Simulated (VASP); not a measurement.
# Be (P6_3/mmc) in VASP: single point with PBE

Aim: the single point of Be with PBE.

Everything below comes from runs of VASP 6.6.1. Logs are shortened: lines on timing, memory, paths and dates and some standing lists are left out, and cuts for length are marked.

## (1) The cell of the first run

The structure is hexagonal, space group P6_3/mmc (No. 194). The conventional cell has a = 2.286 Å, b = 2.286 Å, c = 3.584 Å, α = 90.00°, β = 90.00°, γ = 120.00°. Be (site symmetry -6m2) has 12 Be at 2.23 to 2.29 Å within 2.9 Å.

## (2) Single point, PBE

Contents of INCAR:

```
SYSTEM = Be
  PREC = Accurate
  ENCUT = 600
  EDIFF = 1E-6
  ISMEAR = 0
  SIGMA = 0.1
  LREAL = .FALSE.
  LASPH = .TRUE.
  NELM = 120
  ALGO = Normal
  ISIF = 2
  LWAVE = .FALSE.
  LCHARG = .TRUE.
  GGA = PE
  LELF = .TRUE.
  LVHAR = .TRUE.
  NBANDS = 9
  GGA_COMPAT = .FALSE.
```

Contents of KPOINTS:

```
regular mesh
0
G
  9 9 6
  0 0 0
```

Contents of POSCAR:

```
Be
1.0
    2.2858000000      0.0000000000      0.0000000000
   -1.1429000000      1.9795608700      0.0000000000
    0.0000000000      0.0000000000      3.5843000000
Be
2
Direct
    0.3333333300      0.6666666700      0.2500000000
    0.6666666700      0.3333333300      0.7500000000
```

Potentials or basis: VASP PAW PBE potentials, release 64 (Be).

Launch:

```sh
$ cat potpaw_PBE.64/Be/POTCAR > POTCAR
$ mpirun -np 1 vasp_std > vasp.out
```

OUTCAR:

```text
SYSTEM = Be
   PREC = Accurate
   ENCUT = 600
   EDIFF = 1E-6
   ISMEAR = 0
   LREAL = .FALSE.
   LASPH = .TRUE.
   NELM = 120
   ISIF = 2
   GGA = PE

 ion  position               nearest neighbor table
   1  0.333  0.667  0.250-   2 2.23   2 2.23   2 2.23   2 2.23   2 2.23   2 2.23
   2  0.667  0.333  0.750-   1 2.23   1 2.23   1 2.23   1 2.23   1 2.23   1 2.23

  LATTYP: Found a hexagonal cell.
 ALAT       =     2.2858000000
 C/A-ratio  =     1.5680724473

  Lattice vectors:

 A1 = (   2.2858000000,   0.0000000000,   0.0000000000)
 A2 = (  -1.1429000000,   1.9795608700,   0.0000000000)
 A3 = (   0.0000000000,   0.0000000000,   3.5843000000)

Analysis of symmetry for initial positions (statically):
=====================================================================
 Subroutine PRICEL returns:
 Original cell was already a primitive cell.

 Routine SETGRP: Setting up the symmetry group for a
 hexagonal supercell.

 Subroutine GETGRP returns: Found 24 space group operations
 (whereof 12 operations were pure point group operations)
 out of a pool of 24 trial point group operations.

The static configuration has the point symmetry D_3d.
 The point group associated with its full space group is D_6h.

Analysis of symmetry for dynamics (positions and initial velocities):
=====================================================================
 Subroutine PRICEL returns:
 Original cell was already a primitive cell.

 Routine SETGRP: Setting up the symmetry group for a
 hexagonal supercell.

 Subroutine GETGRP returns: Found 24 space group operations
 (whereof 12 operations were pure point group operations)
 out of a pool of 24 trial point group operations.

The dynamic configuration has the point symmetry D_3d.
 The point group associated with its full space group is D_6h.

 Subroutine INISYM returns: Found 24 space group operations
 (whereof 12 operations are pure point group operations),
 and found     1 'primitive' translations

----------------------------------------------------------------------------------------

                                     Primitive cell

  volume of cell :      16.2185

  direct lattice vectors                    reciprocal lattice vectors
     2.285800000  0.000000000  0.000000000     0.437483594  0.252581271  0.000000000
    -1.142900000  1.979560870  0.000000000     0.000000000  0.505162541  0.000000000
     0.000000000  0.000000000  3.584300000     0.000000000  0.000000000  0.278994504

  length of vectors
     2.285800000  2.285800002  3.584300000     0.505162542  0.505162541  0.278994504

  position of ions in fractional coordinates (direct lattice)
     0.333333330  0.666666670  0.250000000
     0.666666670  0.333333330  0.750000000

  ion indices of the primitive-cell ions
   primitive index   ion index
                 1           1
                 2           2

----------------------------------------------------------------------------------------

 KPOINTS: regular mesh

Automatic generation of k-mesh.
 Grid dimensions read from file:
 generate k-points for:    9    9    6

 Generating k-lattice:

  Cartesian coordinates                     Fractional coordinates (reciprocal lattice)
     0.048609288  0.028064586  0.000000000     0.111111111 -0.000000000  0.000000000
     0.000000000  0.056129171  0.000000000     0.000000000  0.111111111  0.000000000
     0.000000000  0.000000000  0.046499084     0.000000000  0.000000000  0.166666667

  Length of vectors
     0.056129171  0.056129171  0.046499084

  Shift w.r.t. Gamma in fractional coordinates (k-lattice)
     0.000000000  0.000000000  0.000000000

 Subroutine IBZKPT returns following result:
 ===========================================

 Found     48 irreducible k-points:

 Following reciprocal coordinates:
            Coordinates               Weight
  0.000000  0.000000  0.000000      1.000000
  0.111111  0.000000  0.000000      6.000000
  0.222222  0.000000  0.000000      6.000000
  0.333333  0.000000  0.000000      6.000000
  0.444444  0.000000  0.000000      6.000000
  0.111111  0.111111  0.000000      6.000000
[... 16 lines left out ...]
  0.333333  0.222222  0.166667     24.000000
  0.333333  0.333333  0.166667      4.000000
 [... further k-points ...]
   k-points           NKPTS =     48   k-points in BZ     NKDIM =     48   number of bands    NBANDS=      9
   number of dos      NEDOS =    301   number of ions     NIONS =      2
   total plane-waves  NPLWV =   9720
   dimension x,y,z NGX =    18 NGY =   18 NGZ =   30
   dimension x,y,z NGXF=    36 NGYF=   36 NGZF=   60
   ions per type =               2
   NGX,Y,Z   is equivalent  to a cutoff of  13.09, 13.09, 13.91 a.u.
   NGXF,Y,Z  is equivalent  to a cutoff of  26.18, 26.18, 27.83 a.u.
 SYSTEM =  Be
   PREC   = accura    normal or accurate (medium, high low for compatibility)
   ISTART =      0    job   : 0-new  1-cont  2-samecut
   ICHARG =      2    charge: 1-file 2-atom 10-const
   ISPIN  =      1    spin polarized calculation?
   LNONCOLLINEAR =      F non collinear calculations
   LSORBIT =      F    spin-orbit coupling
   LASPH  =      T    aspherical Exc in radial PAW
   ENCUT  =  600.0 eV  44.10 Ry    6.64 a.u.   4.57  4.57  7.16*2*pi/ulx,y,z
   NELM   =    120;   NELMIN=  2; NELMDL= -5     # of ELM steps
   EDIFF  = 0.1E-05   stopping-criterion for ELM
   LREAL  =      F    real-space projection
   EDIFFG = 0.1E-04   stopping-criterion for IOM
   NSW    =      0    number of steps for IOM
   IBRION =     -1    ionic relax: 0-MD 1-quasi-New 2-CG
   NFREE  =      0    steps in history (QN), initial steepest desc. (CG)
   ISIF   =      2    stress and relaxation
   ISYM   =      2    0-nonsym 1-usesym 2-fastsym
   POTIM  = 0.5000    time-step for ionic-motion
   TEBEG  =    0.0;   TEEND  =   0.0 temperature during run
   PSTRESS=    0.0 pullay stress
   NELECT =       4.0000    total number of electrons
   NUPDOWN=      -1.0000    fix difference up-down
   EMIN   =  10.00;   EMAX   =-10.00  energy-range for DOS
   EFERMI =   0.00;   METHOD = LEGACY
   ISMEAR =     0;   SIGMA  =   0.10  broadening in eV -4-tet -1-fermi 0-gaus
   EFERMI_NEDOS =   21; number of points for ismear=-14 and -15
   IALGO  =     38    algorithm
   IMIX   =      4    mixing-type and parameters
     AMIX     =   0.40;   BMIX     =  1.00
     AMIX_MAG =   1.60;   BMIX_MAG =  1.00
  volume/ion in A,a.u.               =       8.11        54.72
  Fermi-wavevector in a.u.,A,eV,Ry     =   1.026655  1.940096 14.340808  1.054020
  Thomas-Fermi vector in A             =   2.160559
   LORBIT       =      0    0 simple, 1 ext, 2 COOP (PROOUT), +10 PAW based schemes
   GGA     = PE    functional components
   LHFCALC =     F    Hartree Fock is set to
   AEXX    =    0.0000 exact exchange contribution
   IVDW    =     0    specifies the selected vdW correction
   LEPSILON=     F    determine dielectric tensor
   LRPA    =     F    only Hartree local field effects (RPA)
 non-spin polarized calculation
 Gauss-broadening in eV      SIGMA  =   0.10
  energy-cutoff  :      600.00
  volume of cell :       16.22
 maximum number of plane-waves:       554
   NGX =  9   NGY =  9   NGZ = 15

 number of electron       4.0000000 magnetization

 Free energy of the ion-electron system (eV)
  ---------------------------------------------------
  ext. energy  EPLUGINS =         0.00000000
  ---------------------------------------------------
  free energy    TOTEN  =        -7.54742257 eV

  energy without entropy =       -7.54671039  energy(sigma->0) =       -7.54706648

 E-fermi :   6.5256     XC(G=0): -10.5223

 val. band max:        6.3515825335   @ k =   0.3333   0.1111   0.0000
 cond. band min:       6.5533965599   @ k =   0.3333   0.0000   0.0000
 fundamental gap:      0.2018140264
 Fermi energy:         6.5256116818

 k-point     1 :       0.0000    0.0000    0.0000
  band No.  band energies     occupation
      1      -4.3928      2.00000
      2       2.5059      2.00000
      3       7.9179      0.00000
      4      22.4153      0.00000
      5      22.4153      0.00000
      6      25.2344      0.00000
      7      25.2344      0.00000
      8      27.4024      0.00000
      9      33.4536      0.00000

 k-point     2 :       0.1111    0.0000    0.0000
  band No.  band energies     occupation
      1      -4.0418      2.00000
      2       2.9613      2.00000
      3       8.0224      0.00000
      4      19.9329      0.00000
      5      20.7848      0.00000
      6      25.1840      0.00000
      7      25.8157      0.00000
      8      26.6428      0.00000
      9      29.8947      0.00000

 k-point     3 :       0.2222    0.0000    0.0000
  band No.  band energies     occupation
      1      -2.9880      2.00000
      2       4.3209      2.00000
      3       8.1774      0.00000
      4      15.6404      0.00000
      5      18.5668      0.00000
      6      23.5563      0.00000
      7      23.8614      0.00000
      8      25.2445      0.00000
      9      26.4903      0.00000

 k-point     4 :       0.3333    0.0000    0.0000
  band No.  band energies     occupation
      1      -1.2404      2.00000
      2       6.5534      0.69437
      3       7.2988      0.00000
      4      12.9690      0.00000
      5      16.9357      0.00000
      6      18.8100      0.00000
      7      20.2198      0.00000
      8      24.1900      0.00000
      9      25.9888      0.00000

 k-point     5 :       0.4444    0.0000    0.0000
  band No.  band energies     occupation
      1       1.0779      2.00000
      2       4.6035      2.00000
      3       9.4554      0.00000
      4      13.2089      0.00000
      5      14.3813      0.00000
      6      16.0937      0.00000
      7      17.2885      0.00000
      8      23.5392      0.00000
      9      25.9727      0.00000

 k-point     6 :       0.1111    0.1111    0.0000
  band No.  band energies     occupation
      1      -3.3388      2.00000
      2       3.8690      2.00000
      3       8.1898      0.00000
      4      17.2484      0.00000
      5      18.1479      0.00000
      6      24.8681      0.00000
      7      24.8751      0.00000
      8      25.0358      0.00000
      9      29.2354      0.00000
[... 169 lines left out ...]
 k-point    21 :       0.4444    0.1111    0.1667
  band No.  band energies     occupation
      1       2.4189      2.00000
      2       3.9659      2.00000
      3       9.8098      0.00000
      4      10.9156      0.00000
      5      13.6034      0.00000
      6      16.3052      0.00000
      7      19.5880      0.00000
      8      21.4671      0.00000
      9      26.8132      0.00000

 k-point    22 :       0.2222    0.2222    0.1667
  band No.  band energies     occupation
      1       0.0704      2.00000
      2       5.5797      2.00000
      3      10.3516      0.00000
      4      10.4073      0.00000
      5      14.1019      0.00000
      6      17.7560      0.00000
      7      20.0614      0.00000
      8      22.7468      0.00000
      9      25.5657      0.00000

 k-point    23 :       0.3333    0.2222    0.1667
  band No.  band energies     occupation
      1       2.4633      2.00000
      2       5.6142      2.00000
      3       8.3522      0.00000
      4      10.9652      0.00000
      5      12.7154      0.00000
      6      15.5690      0.00000
      7      19.9633      0.00000
      8      21.2271      0.00000
      9      23.7216      0.00000

 k-point    24 :       0.3333    0.3333    0.1667
  band No.  band energies     occupation
      1       4.6981      2.00000
      2       5.7671      2.00000
      3       5.7671      2.00000
      4      11.8231      0.00000
      5      13.2572      0.00000
      6      13.2572      0.00000
      7      21.0013      0.00000
      8      21.0013      0.00000
      9      21.2063      0.00000

 [... further k-points ...]

------------------------ aborting loop because EDIFF is reached ----------------------------------------

  FORCE on cell =-STRESS in cart. coord.  units (eV):
  Direction    XX          YY          ZZ          XY          YZ          ZX
  --------------------------------------------------------------------------------------
  -------------------------------------------------------------------------------------
  Total       -0.2067731     -0.2067731     -0.4482116      0.0000000      0.0000000      0.0000000
  in kB      -20.4264616    -20.4264616    -44.2774132      0.0000000      0.0000000      0.0000000
  external PRESSURE =     -28.3767788 kB  Pullay stress =       0.0000000 kB

 VOLUME and BASIS-vectors are now :
 -----------------------------------------------------------------------------
  energy-cutoff  :      600.00
  volume of cell :       16.22
      direct lattice vectors                 reciprocal lattice vectors
     2.285800000  0.000000000  0.000000000     0.437483594  0.252581271  0.000000000
    -1.142900000  1.979560870  0.000000000     0.000000000  0.505162541  0.000000000
     0.000000000  0.000000000  3.584300000     0.000000000  0.000000000  0.278994504

 POSITION                                       TOTAL-FORCE (eV/Angst)
 -----------------------------------------------------------------------------------
     -0.00000      1.31971      0.89607        -0.000000      0.000000      0.000000
      1.14290      0.65985      2.68823         0.000000     -0.000000      0.000000
 -----------------------------------------------------------------------------------
    total drift:                                0.000000     -0.000000      0.000000

  FREE ENERGIE OF THE ION-ELECTRON SYSTEM (eV)
  ---------------------------------------------------
  free  energy   TOTEN  =        -7.5474225749 eV

  energy  without entropy=       -7.5467103935  energy(sigma->0) =       -7.54706648
```

It took 4.4 s on 1 thread of Intel Xeon 8481C, shared host; peak memory 0.12 GiB.

What came out:

| Item | Value |
| --- | --- |
| Free energy | -7.5474 eV |
| Pressure | -2.8 GPa |
| Band gap on the k mesh | zero (bands 2 and 3 overlap by 2.16 eV) |

Levels at points of the mesh, in eV from the Fermi level:
```
           k point  band 1  band 2  band 3  band 4  band 5  band 6
(0.00, 0.00, 0.00)  -10.92   -4.02    1.39   15.89   15.89   18.71
(0.00, 0.00, 0.50)   -8.76   -8.76   10.92   10.92   17.52   17.52
```

The gap in the log of VASP goes by the Fermi energy; the results here count the filled bands.